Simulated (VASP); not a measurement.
# W (Im-3m) in VASP: relaxation of cell and atoms with PBE

Aim: the relaxation of cell and atoms of W with PBE.

Program: VASP 6.6.1. These are calculated values, not measurements. Logs are shortened: lines on timing, memory, paths and dates and some standing lists are left out, and cuts for length are marked.

## Step 1: The cell of the first run

It takes space group Im-3m (No. 229, cubic). Conventional cell: a = 3.185 Å, b = 3.185 Å, c = 3.185 Å, α = 90.00°, β = 90.00°, γ = 90.00°. W (site symmetry m-3m) has 14 W at 2.76 to 3.19 Å within 3.6 Å.

## Step 2: Relaxation of cell and atoms, PBE

INCAR reads:

```
PREC = Accurate
ENCUT = 500
EDIFF = 1E-7
ISMEAR = 0
SIGMA = 0.1
LREAL = False
LASPH = True
NELM = 120
ALGO = Normal
ISIF = 3
LWAVE = False
LCHARG = False
GGA = PE
IBRION = 2
NSW = 100
EDIFFG = -0.002
GGA_COMPAT = False
NELMIN = 4
```

KPOINTS reads:

```
Automatic mesh
0
Gamma
  18 18 18
```

POSCAR reads:

```
W
1.0
   -1.5926102192      1.5926102192      1.5926102192
    1.5926102192     -1.5926102192      1.5926102192
    1.5926102192      1.5926102192     -1.5926102192
W
1
Direct
    0.0000000000      0.0000000000      0.0000000000
```

Potentials or basis: VASP PAW PBE potentials, release 64 (W_sv).

The run is started by

```bash
$ cat potpaw_PBE.64/W_sv/POTCAR > POTCAR
$ mpirun -np 1 vasp_std > vasp.out
```

OUTCAR:

```text
PREC = Accurate
   ENCUT = 500
   EDIFF = 1E-7
   ISMEAR = 0
   LREAL = False
   LASPH = True
   NELM = 120
   ISIF = 3
   GGA = PE
   IBRION = 2
   NSW = 100
   EDIFFG = -0.002
   NELMIN = 4

 ion  position               nearest neighbor table
   1  0.000  0.000  0.000-

  LATTYP: Found a body centered cubic cell.
 ALAT       =     3.1852204384

  Lattice vectors:

 A1 = (  -1.5926102192,   1.5926102192,   1.5926102192)
 A2 = (   1.5926102192,  -1.5926102192,   1.5926102192)
 A3 = (   1.5926102192,   1.5926102192,  -1.5926102192)

Analysis of symmetry for initial positions (statically):
=====================================================================
 Subroutine PRICEL returns:
 Original cell was already a primitive cell.

 Routine SETGRP: Setting up the symmetry group for a
 body centered cubic supercell.

 Subroutine GETGRP returns: Found 48 space group operations
 (whereof 48 operations were pure point group operations)
 out of a pool of 48 trial point group operations.

The static configuration has the point symmetry O_h .

Analysis of symmetry for dynamics (positions and initial velocities):
=====================================================================
 Subroutine PRICEL returns:
 Original cell was already a primitive cell.

 Routine SETGRP: Setting up the symmetry group for a
 body centered cubic supercell.

 Subroutine GETGRP returns: Found 48 space group operations
 (whereof 48 operations were pure point group operations)
 out of a pool of 48 trial point group operations.

The dynamic configuration has the point symmetry O_h .

 Subroutine INISYM returns: Found 48 space group operations
 (whereof 48 operations are pure point group operations),
 and found     1 'primitive' translations

----------------------------------------------------------------------------------------

                                     Primitive cell

  volume of cell :      16.1580

  direct lattice vectors                    reciprocal lattice vectors
    -1.592610219  1.592610219  1.592610219     0.000000000  0.313950014  0.313950014
     1.592610219 -1.592610219  1.592610219     0.313950014  0.000000000  0.313950014
     1.592610219  1.592610219 -1.592610219     0.313950014  0.313950014  0.000000000

  length of vectors
     2.758481816  2.758481816  2.758481816     0.443992367  0.443992367  0.443992367

  position of ions in fractional coordinates (direct lattice)
     0.000000000  0.000000000  0.000000000

  ion indices of the primitive-cell ions
   primitive index   ion index
                 1           1

----------------------------------------------------------------------------------------

 KPOINTS: Automatic mesh

Automatic generation of k-mesh.
 Grid dimensions read from file:
 generate k-points for:   18   18   18

 Generating k-lattice:

  Cartesian coordinates                     Fractional coordinates (reciprocal lattice)
     0.000000000  0.017441667  0.017441667     0.055555556  0.000000000  0.000000000
     0.017441667  0.000000000  0.017441667     0.000000000  0.055555556  0.000000000
     0.017441667  0.017441667  0.000000000     0.000000000  0.000000000  0.055555556

  Length of vectors
     0.024666243  0.024666243  0.024666243

  Shift w.r.t. Gamma in fractional coordinates (k-lattice)
     0.000000000  0.000000000  0.000000000

 Subroutine IBZKPT returns following result:
 ===========================================

 Found    195 irreducible k-points:

 Following reciprocal coordinates:
            Coordinates               Weight
  0.000000  0.000000  0.000000      1.000000
  0.055556  0.000000  0.000000     12.000000
  0.111111  0.000000  0.000000     12.000000
  0.166667  0.000000  0.000000     12.000000
  0.222222  0.000000  0.000000     12.000000
  0.277778  0.000000  0.000000     12.000000
[... 16 lines left out ...]
  0.333333  0.111111 -0.000000     48.000000
  0.388889  0.111111  0.000000     48.000000
 [... further k-points ...]
   k-points           NKPTS =    195   k-points in BZ     NKDIM =    195   number of bands    NBANDS=     11
   number of dos      NEDOS =    301   number of ions     NIONS =      1
   total plane-waves  NPLWV =   8000
   dimension x,y,z NGX =    20 NGY =   20 NGZ =   20
   dimension x,y,z NGXF=    40 NGYF=   40 NGZF=   40
   ions per type =               1
   NGX,Y,Z   is equivalent  to a cutoff of  12.05, 12.05, 12.05 a.u.
   NGXF,Y,Z  is equivalent  to a cutoff of  24.11, 24.11, 24.11 a.u.
 SYSTEM =  unknown system
   PREC   = accura    normal or accurate (medium, high low for compatibility)
   ISTART =      0    job   : 0-new  1-cont  2-samecut
   ICHARG =      2    charge: 1-file 2-atom 10-const
   ISPIN  =      1    spin polarized calculation?
   LNONCOLLINEAR =      F non collinear calculations
   LSORBIT =      F    spin-orbit coupling
   LASPH  =      T    aspherical Exc in radial PAW
   ENCUT  =  500.0 eV  36.75 Ry    6.06 a.u.   5.03  5.03  5.03*2*pi/ulx,y,z
   NELM   =    120;   NELMIN=  4; NELMDL= -5     # of ELM steps
   EDIFF  = 0.1E-06   stopping-criterion for ELM
   LREAL  =      F    real-space projection
   EDIFFG = -.2E-02   stopping-criterion for IOM
   NSW    =    100    number of steps for IOM
   IBRION =      2    ionic relax: 0-MD 1-quasi-New 2-CG
   NFREE  =      1    steps in history (QN), initial steepest desc. (CG)
   ISIF   =      3    stress and relaxation
   ISYM   =      2    0-nonsym 1-usesym 2-fastsym
   POTIM  = 0.5000    time-step for ionic-motion
   TEBEG  =    0.0;   TEEND  =   0.0 temperature during run
   PSTRESS=    0.0 pullay stress
   NELECT =      14.0000    total number of electrons
   NUPDOWN=      -1.0000    fix difference up-down
   EMIN   =  10.00;   EMAX   =-10.00  energy-range for DOS
   EFERMI =   0.00;   METHOD = LEGACY
   ISMEAR =     0;   SIGMA  =   0.10  broadening in eV -4-tet -1-fermi 0-gaus
   EFERMI_NEDOS =   21; number of points for ismear=-14 and -15
   IALGO  =     38    algorithm
   IMIX   =      4    mixing-type and parameters
     AMIX     =   0.40;   BMIX     =  1.00
     AMIX_MAG =   1.60;   BMIX_MAG =  1.00
  volume/ion in A,a.u.               =      16.16       109.04
  Fermi-wavevector in a.u.,A,eV,Ry     =   1.560707  2.949308 33.141153  2.435806
  Thomas-Fermi vector in A             =   2.663879
   LORBIT       =      0    0 simple, 1 ext, 2 COOP (PROOUT), +10 PAW based schemes
   GGA     = PE    functional components
   LHFCALC =     F    Hartree Fock is set to
   AEXX    =    0.0000 exact exchange contribution
   IVDW    =     0    specifies the selected vdW correction
   LEPSILON=     F    determine dielectric tensor
   LRPA    =     F    only Hartree local field effects (RPA)
 conjugate gradient relaxation of ions
 non-spin polarized calculation
 Gauss-broadening in eV      SIGMA  =   0.10
  energy-cutoff  :      500.00
  volume of cell :       16.16
 maximum number of plane-waves:       426
   NGX =  9   NGY =  9   NGZ =  9

 number of electron      14.0000000 magnetization

 Free energy of the ion-electron system (eV)
  ---------------------------------------------------
  ext. energy  EPLUGINS =         0.00000000
  ---------------------------------------------------
  free energy    TOTEN  =       -12.95112726 eV

  energy without entropy =      -12.94754525  energy(sigma->0) =      -12.94933626

 E-fermi :  11.1673     XC(G=0): -13.5320

 val. band max:       11.1630869135   @ k =  -0.2778   0.3333   0.2222
 cond. band min:      11.1794846167   @ k =   0.5000   0.5000   0.2222
 fundamental gap:      0.0163977032
 Fermi energy:        11.1672622870

 k-point     1 :       0.0000    0.0000    0.0000
  band No.  band energies     occupation
      1     -63.0353      2.00000
      2     -26.6253      2.00000
      3     -26.6253      2.00000
      4     -26.6253      2.00000
      5       1.6373      2.00000
      6       9.9737      2.00000
      7       9.9737      2.00000
      8       9.9737      2.00000
      9      13.3868      0.00000
     10      13.3868      0.00000
     11      25.6412      0.00000

 k-point     2 :       0.0556    0.0000    0.0000
  band No.  band energies     occupation
      1     -63.0318      2.00000
      2     -26.6646      2.00000
      3     -26.6376      2.00000
      4     -26.6254      2.00000
      5       1.7838      2.00000
      6       9.8846      2.00000
      7       9.9540      2.00000
      8      10.1144      2.00000
      9      13.2437      0.00000
     10      13.3877      0.00000
     11      25.7662      0.00000

 k-point     3 :       0.1111    0.0000    0.0000
  band No.  band energies     occupation
      1     -63.0212      2.00000
      2     -26.7768      2.00000
      3     -26.6729      2.00000
      4     -26.6259      2.00000
      5       2.2074      2.00000
      6       9.6384      2.00000
      7       9.8682      2.00000
      8      10.5321      2.00000
      9      12.9360      0.00000
     10      13.3974      0.00000
     11      26.0784      0.00000

 k-point     4 :       0.1667    0.0000    0.0000
  band No.  band energies     occupation
      1     -63.0048      2.00000
      2     -26.9455      2.00000
      3     -26.7266      2.00000
      4     -26.6267      2.00000
      5       2.8571      2.00000
      6       9.2869      2.00000
      7       9.6738      2.00000
      8      11.2127      0.52019
      9      12.7080      0.00000
     10      13.4330      0.00000
     11      26.3458      0.00000
[... 239 lines left out ...]
 k-point    22 :       0.2778    0.1111    0.0000
  band No.  band energies     occupation
      1     -62.9378      2.00000
      2     -27.5471      2.00000
      3     -26.9480      2.00000
      4     -26.6813      2.00000
      5       5.2504      2.00000
      6       8.2055      2.00000
      7       9.2098      2.00000
      8      12.7982      0.00000
      9      14.0859      0.00000
     10      15.1482      0.00000
     11      24.2235      0.00000

 k-point    23 :       0.3333    0.1111   -0.0000
  band No.  band energies     occupation
      1     -62.9223      2.00000
      2     -27.6763      2.00000
      3     -27.0109      2.00000
      4     -26.6835      2.00000
      5       5.4344      2.00000
      6       7.9793      2.00000
      7       9.8424      2.00000
      8      13.0714      0.00000
      9      14.2230      0.00000
     10      16.4133      0.00000
     11      22.9549      0.00000

 k-point    24 :       0.3889    0.1111    0.0000
  band No.  band energies     occupation
      1     -62.9122      2.00000
      2     -27.7594      2.00000
      3     -27.0520      2.00000
      4     -26.6848      2.00000
      5       5.4428      2.00000
      6       7.8406      2.00000
      7      10.5529      2.00000
      8      13.1525      0.00000
      9      14.4438      0.00000
     10      17.4308      0.00000
     11      21.8223      0.00000

 [... further k-points ...]

------------------------ aborting loop because EDIFF is reached ----------------------------------------

  FORCE on cell =-STRESS in cart. coord.  units (eV):
  Direction    XX          YY          ZZ          XY          YZ          ZX
  --------------------------------------------------------------------------------------
  -------------------------------------------------------------------------------------
  Total        0.0012919      0.0012919      0.0012919      0.0000000      0.0000000     -0.0000000
  in kB        0.1280973      0.1280973      0.1280973      0.0000000      0.0000000     -0.0000000
  external PRESSURE =       0.1280973 kB  Pullay stress =       0.0000000 kB

 VOLUME and BASIS-vectors are now :
 -----------------------------------------------------------------------------
  energy-cutoff  :      500.00
  volume of cell :       16.16
      direct lattice vectors                 reciprocal lattice vectors
    -1.592610219  1.592610219  1.592610219     0.000000000  0.313950014  0.313950014
     1.592610219 -1.592610219  1.592610219     0.313950014  0.000000000  0.313950014
     1.592610219  1.592610219 -1.592610219     0.313950014  0.313950014  0.000000000

 POSITION                                       TOTAL-FORCE (eV/Angst)
 -----------------------------------------------------------------------------------
      0.00000      0.00000      0.00000        -0.000000      0.000000      0.000000
 -----------------------------------------------------------------------------------
    total drift:                                0.000000      0.000000      0.000000

  FREE ENERGIE OF THE ION-ELECTRON SYSTEM (eV)
  ---------------------------------------------------
  free  energy   TOTEN  =       -12.9511272599 eV

  energy  without entropy=      -12.9475452547  energy(sigma->0) =      -12.94933626

 reached required accuracy - stopping structural energy minimisation
```

It took 20 s on 1 thread of Intel Xeon 8481C, shared host; peak memory 0.15 GiB.

Results:

```yaml
Free_energy: -12.9511 eV
Pressure_after_relaxing: 0.0 GPa
Band_gap_on_the_k_mesh: zero (bands 7 and 8 overlap by 6.23 eV)
```

Final structure:
```
W
1.0
    -1.59261    1.59261    1.59261
     1.59261   -1.59261    1.59261
     1.59261    1.59261   -1.59261
W
1
Direct
  0.00000 0.00000 0.00000
```

Caveat: spin-orbit coupling is left out, which moves the levels of the heavy elements.
